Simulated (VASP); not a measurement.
# Os (Fm-3m) in VASP: further runs, part 2 of 2

VASP 6.6.1.

### Step 3. Relaxation of cell and atoms, LDA

This run uses another cell than the first one, of 14.72 Å³/atom.

Contents of INCAR:

```
  PREC = Accurate
  ENCUT = 600
  EDIFF = 1E-7
  ISMEAR = -1
  SIGMA = 0.05
  LREAL = False
  LASPH = True
  NELM = 120
  ALGO = Normal
  ISIF = 3
  LWAVE = False
  LCHARG = False
  IBRION = 2
  NSW = 50
  EDIFFG = -0.01
  GGA_COMPAT = False
  NELMIN = 4
```

Contents of KPOINTS:

```
regular mesh
0
Gamma
  9 9 9
```

Contents of POSCAR:

```
Os
1.0
    0.0000000000      1.9450000000      1.9450000000
    1.9450000000      0.0000000000      1.9450000000
    1.9450000000      1.9450000000      0.0000000000
Os
1
Direct
    0.0000000000      0.0000000000      0.0000000000
```

Potentials or basis: VASP PAW LDA potentials, release 64 (Os).

The run is started by

```
$ cat potpaw_LDA.64/Os/POTCAR > POTCAR
$ mpirun -np 1 vasp_std > vasp.out
```

OUTCAR:

```text
PREC = Accurate
   ENCUT = 600
   EDIFF = 1E-7
   ISMEAR = -1
   LREAL = False
   LASPH = True
   NELM = 120
   ISIF = 3
   IBRION = 2
   NSW = 50
   EDIFFG = -0.01
   NELMIN = 4

 ion  position               nearest neighbor table
   1  0.000  0.000  0.000-

  LATTYP: Found a face centered cubic cell.
 ALAT       =     3.8900000000

  Lattice vectors:

 A1 = (   0.0000000000,   1.9450000000,   1.9450000000)
 A2 = (   1.9450000000,   0.0000000000,   1.9450000000)
 A3 = (   1.9450000000,   1.9450000000,   0.0000000000)

Analysis of symmetry for initial positions (statically):
=====================================================================
 Subroutine PRICEL returns:
 Original cell was already a primitive cell.

 Routine SETGRP: Setting up the symmetry group for a
 face centered cubic supercell.

 Subroutine GETGRP returns: Found 48 space group operations
 (whereof 48 operations were pure point group operations)
 out of a pool of 48 trial point group operations.

The static configuration has the point symmetry O_h .

Analysis of symmetry for dynamics (positions and initial velocities):
=====================================================================
 Subroutine PRICEL returns:
 Original cell was already a primitive cell.

 Routine SETGRP: Setting up the symmetry group for a
 face centered cubic supercell.

 Subroutine GETGRP returns: Found 48 space group operations
 (whereof 48 operations were pure point group operations)
 out of a pool of 48 trial point group operations.

The dynamic configuration has the point symmetry O_h .

 Subroutine INISYM returns: Found 48 space group operations
 (whereof 48 operations are pure point group operations),
 and found     1 'primitive' translations

----------------------------------------------------------------------------------------

                                     Primitive cell

  volume of cell :      14.7160

  direct lattice vectors                    reciprocal lattice vectors
     0.000000000  1.945000000  1.945000000    -0.257069409  0.257069409  0.257069409
     1.945000000  0.000000000  1.945000000     0.257069409 -0.257069409  0.257069409
     1.945000000  1.945000000  0.000000000     0.257069409  0.257069409 -0.257069409

  length of vectors
     2.750645379  2.750645379  2.750645379     0.445257277  0.445257277  0.445257277

  position of ions in fractional coordinates (direct lattice)
     0.000000000  0.000000000  0.000000000

  ion indices of the primitive-cell ions
   primitive index   ion index
                 1           1

----------------------------------------------------------------------------------------

 KPOINTS: regular mesh

Automatic generation of k-mesh.
 Grid dimensions read from file:
 generate k-points for:    9    9    9

 Generating k-lattice:

  Cartesian coordinates                     Fractional coordinates (reciprocal lattice)
    -0.028563268  0.028563268  0.028563268     0.111111111  0.000000000  0.000000000
     0.028563268 -0.028563268  0.028563268     0.000000000  0.111111111  0.000000000
     0.028563268  0.028563268 -0.028563268     0.000000000  0.000000000  0.111111111

  Length of vectors
     0.049473031  0.049473031  0.049473031

  Shift w.r.t. Gamma in fractional coordinates (k-lattice)
     0.000000000  0.000000000  0.000000000

 Subroutine IBZKPT returns following result:
 ===========================================

 Found     35 irreducible k-points:

 Following reciprocal coordinates:
            Coordinates               Weight
  0.000000  0.000000  0.000000      1.000000
  0.111111  0.000000  0.000000      8.000000
  0.222222  0.000000  0.000000      8.000000
  0.333333  0.000000  0.000000      8.000000
  0.444444  0.000000  0.000000      8.000000
  0.111111  0.111111  0.000000      6.000000
[... 16 lines left out ...]
 -0.333333  0.333333  0.000000     12.000000
  0.444444  0.444444  0.000000      6.000000
 [... further k-points ...]
   k-points           NKPTS =     35   k-points in BZ     NKDIM =     35   number of bands    NBANDS=      8
   number of dos      NEDOS =    301   number of ions     NIONS =      1
   total plane-waves  NPLWV =  13824
   dimension x,y,z NGX =    24 NGY =   24 NGZ =   24
   dimension x,y,z NGXF=    48 NGYF=   48 NGZF=   48
   ions per type =               1
   NGX,Y,Z   is equivalent  to a cutoff of  14.51, 14.51, 14.51 a.u.
   NGXF,Y,Z  is equivalent  to a cutoff of  29.01, 29.01, 29.01 a.u.
 SYSTEM =  unknown system
   PREC   = accura    normal or accurate (medium, high low for compatibility)
   ISTART =      0    job   : 0-new  1-cont  2-samecut
   ICHARG =      2    charge: 1-file 2-atom 10-const
   ISPIN  =      1    spin polarized calculation?
   LNONCOLLINEAR =      F non collinear calculations
   LSORBIT =      F    spin-orbit coupling
   LASPH  =      T    aspherical Exc in radial PAW
   ENCUT  =  600.0 eV  44.10 Ry    6.64 a.u.   5.49  5.49  5.49*2*pi/ulx,y,z
   NELM   =    120;   NELMIN=  4; NELMDL= -5     # of ELM steps
   EDIFF  = 0.1E-06   stopping-criterion for ELM
   LREAL  =      F    real-space projection
   EDIFFG = -.1E-01   stopping-criterion for IOM
   NSW    =     50    number of steps for IOM
   IBRION =      2    ionic relax: 0-MD 1-quasi-New 2-CG
   NFREE  =      1    steps in history (QN), initial steepest desc. (CG)
   ISIF   =      3    stress and relaxation
   ISYM   =      2    0-nonsym 1-usesym 2-fastsym
   POTIM  = 0.5000    time-step for ionic-motion
   TEBEG  =    0.0;   TEEND  =   0.0 temperature during run
   PSTRESS=    0.0 pullay stress
   NELECT =       8.0000    total number of electrons
   NUPDOWN=      -1.0000    fix difference up-down
   EMIN   =  10.00;   EMAX   =-10.00  energy-range for DOS
   EFERMI =   0.00;   METHOD = LEGACY
   ISMEAR =    -1;   SIGMA  =   0.05  broadening in eV -4-tet -1-fermi 0-gaus
   EFERMI_NEDOS =   21; number of points for ismear=-14 and -15
   IALGO  =     38    algorithm
   IMIX   =      4    mixing-type and parameters
     AMIX     =   0.40;   BMIX     =  1.00
     AMIX_MAG =   1.60;   BMIX_MAG =  1.00
  volume/ion in A,a.u.               =      14.72        99.31
  Fermi-wavevector in a.u.,A,eV,Ry     =   1.336109  2.524880 24.288947  1.785187
  Thomas-Fermi vector in A             =   2.464761
   LORBIT       =      0    0 simple, 1 ext, 2 COOP (PROOUT), +10 PAW based schemes
   GGA     = CA    functional components
   LHFCALC =     F    Hartree Fock is set to
   AEXX    =    0.0000 exact exchange contribution
   IVDW    =     0    specifies the selected vdW correction
   LEPSILON=     F    determine dielectric tensor
   LRPA    =     F    only Hartree local field effects (RPA)
 conjugate gradient relaxation of ions
 non-spin polarized calculation
  energy-cutoff  :      600.00
  volume of cell :       14.72
 maximum number of plane-waves:       531
 NGX is ok and might be reduce to    24

--------------------------------------- Ionic step        1  -------------------------------------------

 number of electron       8.0000000 magnetization

 Free energy of the ion-electron system (eV)
  ---------------------------------------------------
  ext. energy  EPLUGINS =         0.00000000
  ---------------------------------------------------
  free energy    TOTEN  =       -12.44803117 eV

  energy without entropy =      -12.44318908  energy(sigma->0) =      -12.44561012

------------------------ aborting loop because EDIFF is reached ----------------------------------------

  FORCE on cell =-STRESS in cart. coord.  units (eV):
  Direction    XX          YY          ZZ          XY          YZ          ZX
  --------------------------------------------------------------------------------------
  -------------------------------------------------------------------------------------
  Total       -2.3056238     -2.3056238     -2.3056238      0.0000000      0.0000000      0.0000000
  in kB     -251.0210935   -251.0210935   -251.0210935      0.0000000      0.0000000      0.0000000
  external PRESSURE =    -251.0210935 kB  Pullay stress =       0.0000000 kB
[... 20 lines left out ...]
  energy  without entropy=      -12.4431890784  energy(sigma->0) =      -12.44561012

--------------------------------------- Ionic step        2  -------------------------------------------

 number of electron       8.0000000 magnetization

 E-fermi :  14.7407     XC(G=0): -15.9383

 val. band max:       14.7378140601   @ k =   0.0000   0.0000   0.0000
 cond. band min:      14.9428941535   @ k =  -0.4444   0.3333   0.0000
 fundamental gap:      0.2050800934
 Fermi energy:        14.7407422905

 k-point     1 :       0.0000    0.0000    0.0000
  band No.  band energies     occupation
      1       1.1180      2.00000
      2       9.8757      2.00000
      3       9.8757      2.00000
      4       9.8757      2.00000
      5      14.7378      1.02927
      6      14.7378      1.02927
      7      28.3263      0.00000
      8      36.1471      0.00000
[... 355 lines left out ...]
  energy  without entropy=      -12.5222194179  energy(sigma->0) =      -12.52426000

--------------------------------------- Ionic step        5  -------------------------------------------

 number of electron       8.0000000 magnetization

 Free energy of the ion-electron system (eV)
  ---------------------------------------------------
  ext. energy  EPLUGINS =         0.00000000
  ---------------------------------------------------
  free energy    TOTEN  =       -12.52648454 eV

  energy without entropy =      -12.52243878  energy(sigma->0) =      -12.52446166

 E-fermi :   9.6766     XC(G=0): -14.2648

 val. band max:        9.6232061943   @ k =  -0.3333   0.4444   0.1111
 cond. band min:       9.7869984515   @ k =  -0.4444   0.3333   0.0000
 fundamental gap:      0.1637922571
 Fermi energy:         9.6765992132

 k-point     1 :       0.0000    0.0000    0.0000
  band No.  band energies     occupation
      1      -1.3813      2.00000
      2       6.4119      2.00000
      3       6.4119      2.00000
      4       6.4119      2.00000
      5       9.5600      1.82304
      6       9.5600      1.82304
      7      23.8107      0.00000
      8      29.6955      0.00000
[... 281 lines left out ...]
  FREE ENERGIE OF THE ION-ELECTRON SYSTEM (eV)
  ---------------------------------------------------
  free  energy   TOTEN  =       -12.5264845370 eV

  energy  without entropy=      -12.5224387797  energy(sigma->0) =      -12.52446166

 reached required accuracy - stopping structural energy minimisation
```

Wall time 27 s (1 thread of Intel Xeon 8259CL, shared host); peak memory 0.15 GiB.

Results:

```
Free energy                           : -12.5265 eV
Relaxed volume                        : 13.78 Å³/atom
Relaxed cell                          : a = 2.691 Å, b = 2.691 Å, c = 2.691 Å, α = 60.00°, β = 60.00°, γ = 60.00°
Space group after relaxing (to 0.1 Å) : Fm-3m (No. 225)
Pressure after relaxing               : 0.0 GPa
Band gap on the k mesh                : zero (bands 4 and 5 overlap by 3.68 eV)
```

Final structure:
```
Os
1.0
     0.00000    1.90270    1.90270
     1.90270    0.00000    1.90270
     1.90270    1.90270    0.00000
Os
1
Direct
  0.00000 0.00000 0.00000
```

Levels at points of the mesh, in eV from the Fermi level:
```
           k point  band 1  band 2  band 3  band 4  band 5  band 6  band 7  band 8
(0.00, 0.00, 0.00)  -11.06   -3.26   -3.26   -3.26   -0.12   -0.12   14.13   20.02
```

Caveat: spin-orbit coupling is left out, which moves the levels of the heavy elements. LDA usually gives volumes a few per cent too small.

### Step 4. Relaxation of cell and atoms, LDA, target pressure 5 GPa, at which the enthalpy is minimised

This run uses another cell than the first one, of 14.72 Å³/atom.

Contents of INCAR:

```
PREC = Accurate
ENCUT = 600
EDIFF = 1E-7
ISMEAR = -1
SIGMA = 0.05
LREAL = F
LASPH = T
NELM = 120
ALGO = Normal
ISIF = 3
LWAVE = F
LCHARG = F
GGA = CA
IBRION = 2
NSW = 50
EDIFFG = -0.01
PSTRESS = 50.0
GGA_COMPAT = F
NELMIN = 4
```

KPOINTS is that of step 3.

POSCAR is that of step 3.

Potentials or basis: VASP PAW LDA potentials, release 64 (Os).

The run is started by

```
$ cat potpaw_LDA.64/Os/POTCAR > POTCAR
$ mpirun -np 1 vasp_std > vasp.out
```

OUTCAR:

```text
PREC = Accurate
   ENCUT = 600
   EDIFF = 1E-7
   ISMEAR = -1
   LREAL = F
   LASPH = T
   NELM = 120
   ISIF = 3
   GGA = CA
   IBRION = 2
   NSW = 50
   EDIFFG = -0.01
   PSTRESS = 50.0
   NELMIN = 4

 ion  position               nearest neighbor table
   1  0.000  0.000  0.000-

  LATTYP: Found a face centered cubic cell.
 ALAT       =     3.8900000000

  Lattice vectors:

 A1 = (   0.0000000000,   1.9450000000,   1.9450000000)
 A2 = (   1.9450000000,   0.0000000000,   1.9450000000)
 A3 = (   1.9450000000,   1.9450000000,   0.0000000000)

Analysis of symmetry for initial positions (statically):
=====================================================================
 Subroutine PRICEL returns:
 Original cell was already a primitive cell.

 Routine SETGRP: Setting up the symmetry group for a
 face centered cubic supercell.

 Subroutine GETGRP returns: Found 48 space group operations
 (whereof 48 operations were pure point group operations)
 out of a pool of 48 trial point group operations.

The static configuration has the point symmetry O_h .

Analysis of symmetry for dynamics (positions and initial velocities):
=====================================================================
 Subroutine PRICEL returns:
 Original cell was already a primitive cell.

 Routine SETGRP: Setting up the symmetry group for a
 face centered cubic supercell.

 Subroutine GETGRP returns: Found 48 space group operations
 (whereof 48 operations were pure point group operations)
 out of a pool of 48 trial point group operations.

The dynamic configuration has the point symmetry O_h .

 Subroutine INISYM returns: Found 48 space group operations
 (whereof 48 operations are pure point group operations),
 and found     1 'primitive' translations

----------------------------------------------------------------------------------------

                                     Primitive cell

  volume of cell :      14.7160

  direct lattice vectors                    reciprocal lattice vectors
[... 110 lines left out ...]
   GGA     = CA    functional components
   LHFCALC =     F    Hartree Fock is set to
   AEXX    =    0.0000 exact exchange contribution
   IVDW    =     0    specifies the selected vdW correction
   LEPSILON=     F    determine dielectric tensor
   LRPA    =     F    only Hartree local field effects (RPA)
 conjugate gradient relaxation of ions
 non-spin polarized calculation
  energy-cutoff  :      600.00
  volume of cell :       14.72
 maximum number of plane-waves:       531
 NGX is ok and might be reduce to    24

--------------------------------------- Ionic step        1  -------------------------------------------

 number of electron       8.0000000 magnetization

 Free energy of the ion-electron system (eV)
  ---------------------------------------------------
  ext. energy  EPLUGINS =         0.00000000
  ---------------------------------------------------
  free energy    TOTEN  =       -12.44803117 eV

  energy without entropy =      -12.44318908  energy(sigma->0) =      -12.44561012

------------------------ aborting loop because EDIFF is reached ----------------------------------------

  FORCE on cell =-STRESS in cart. coord.  units (eV):
  Direction    XX          YY          ZZ          XY          YZ          ZX
  --------------------------------------------------------------------------------------
  -------------------------------------------------------------------------------------
  Total       -2.3056238     -2.3056238     -2.3056238      0.0000000      0.0000000      0.0000000
  in kB     -251.0210935   -251.0210935   -251.0210935      0.0000000      0.0000000      0.0000000
  external PRESSURE =    -301.0210935 kB  Pullay stress =      50.0000000 kB
[... 24 lines left out ...]
--------------------------------------- Ionic step        2  -------------------------------------------

 number of electron       8.0000000 magnetization

 E-fermi :  16.3305     XC(G=0): -16.3928

 val. band max:       16.3173608928   @ k =   0.0000   0.0000   0.0000
 cond. band min:      16.5132191603   @ k =  -0.4444   0.3333   0.0000
 fundamental gap:      0.1958582675
 Fermi energy:        16.3304918349

 k-point     1 :       0.0000    0.0000    0.0000
  band No.  band energies     occupation
      1       2.0296      2.00000
      2      10.8872      2.00000
      3      10.8872      2.00000
      4      10.8872      2.00000
      5      16.3174      1.13056
      6      16.3174      1.13056
      7      29.6129      0.00000
      8      38.0106      0.00000
[... 363 lines left out ...]
--------------------------------------- Ionic step        5  -------------------------------------------

 number of electron       8.0000001 magnetization

 Free energy of the ion-electron system (eV)
  ---------------------------------------------------
  ext. energy  EPLUGINS =         0.00000000
  ---------------------------------------------------
  free energy    TOTEN  =       -12.52415237 eV

  energy without entropy =      -12.52022725  energy(sigma->0) =      -12.52218981

 E-fermi :   9.8484     XC(G=0): -14.3266

 val. band max:        9.7931641526   @ k =  -0.3333   0.4444   0.1111
 cond. band min:       9.9608684937   @ k =  -0.4444   0.3333   0.0000
 fundamental gap:      0.1677043411
 Fermi energy:         9.8484231532

 k-point     1 :       0.0000    0.0000    0.0000
  band No.  band energies     occupation
      1      -1.3084      2.00000
      2       6.5324      2.00000
      3       6.5324      2.00000
      4       6.5324      2.00000
      5       9.7341      1.81535
      6       9.7341      1.81535
      7      23.9715      0.00000
      8      29.9234      0.00000
[... 285 lines left out ...]
  energy  without entropy=      -12.5202272468  energy(sigma->0) =      -12.52218981

  enthalpy is  TOTEN    =       -12.0988913964 eV   P V=        0.4252609727

 reached required accuracy - stopping structural energy minimisation
```

Run time: 31 s. Hardware: 1 thread of Intel Xeon 8259CL, shared host; peak memory 0.14 GiB.

What came out:

```yaml
Free_energy: -12.5242 eV
Relaxed_volume: 13.63 Å³/atom
Relaxed_cell: a = 2.681 Å, b = 2.681 Å, c = 2.681 Å, α = 60.00°, β = 60.00°, γ = 60.00°
Space_group_after_relaxing_to_0.1_Å: Fm-3m (No. 225)
Energy_change_on_relaxing_the_run_minimises_the_enthalpy: -76.1 meV/atom
Ionic_steps: 5
Pressure_after_relaxing: 5.0 GPa
Band_gap_on_the_k_mesh: zero (bands 4 and 5 overlap by 3.75 eV)
```

The path:
| step | energy change (eV) | largest force (eV/Å) | pressure (GPa) | volume (Å³) |
| --- | --- | --- | --- | --- |
| 1 | 0.0000 | 0.0000 | -25.10 | 14.72 |
| 2 | 3.4822 | 0.0000 | 380.82 | 9.58 |
| 3 | -0.0784 | 0.0000 | -0.76 | 13.80 |
| 4 | -0.0778 | 0.0000 | 2.60 | 13.70 |
| 5 | -0.0761 | 0.0000 | 5.03 | 13.63 |

Final structure:
```cif
data_structure
_symmetry_space_group_name_H-M 'P 1'
_symmetry_Int_Tables_number 1
_cell_length_a 2.6810
_cell_length_b 2.6810
_cell_length_c 2.6810
_cell_angle_alpha 60.000
_cell_angle_beta 60.000
_cell_angle_gamma 60.000
_cell_volume 13.63
loop_
_atom_site_label
_atom_site_type_symbol
_atom_site_fract_x
_atom_site_fract_y
_atom_site_fract_z
_atom_site_occupancy
Os1 Os 0.00000 0.00000 0.00000 1
```

Levels at points of the mesh, in eV from the Fermi level:
| k point | band 1 | band 2 | band 3 | band 4 | band 5 | band 6 | band 7 | band 8 |
| --- | --- | --- | --- | --- | --- | --- | --- | --- |
| (0.00, 0.00, 0.00) | -11.16 | -3.32 | -3.32 | -3.32 | -0.11 | -0.11 | 14.12 | 20.07 |

Caveat: the cell is relaxed towards a set pressure, so the run minimises the enthalpy, not the energy; spin-orbit coupling is left out, which moves the levels of the heavy elements.

### Step 5. Summary

| task | cell | gap on the mesh (eV) | pressure (GPa) |
| --- | --- | --- | --- |
| single point | a = 2.678 Å, angles 60.0°, 1 atom | none | 6.5 |
| relaxation of cell and atoms | relaxed from a = 2.751 Å, angles 60.0°, 1 atom | none | 0.0 |
| relaxation of cell and atoms | relaxed to 5 GPa from a = 2.751 Å, angles 60.0°, 1 atom | none | 5.0 |

Alike in all rows: level LDA; potentials or basis VASP PAW LDA potentials, release 64 (Os); no spin polarisation; k mesh 9 × 9 × 9; cutoff (eV) 600; smearing fermi-dirac 0.05 eV.

Caveats: spin-orbit coupling is left out, which moves the levels of the heavy elements; the cell stands under pressure (at least some runs); the cell is relaxed towards a set pressure, so the run minimises the enthalpy, not the energy (at least some runs).

Absolute energies hang on the potentials; compare differences alone.

The gap in the log of VASP goes by the Fermi energy; the results here count the filled bands.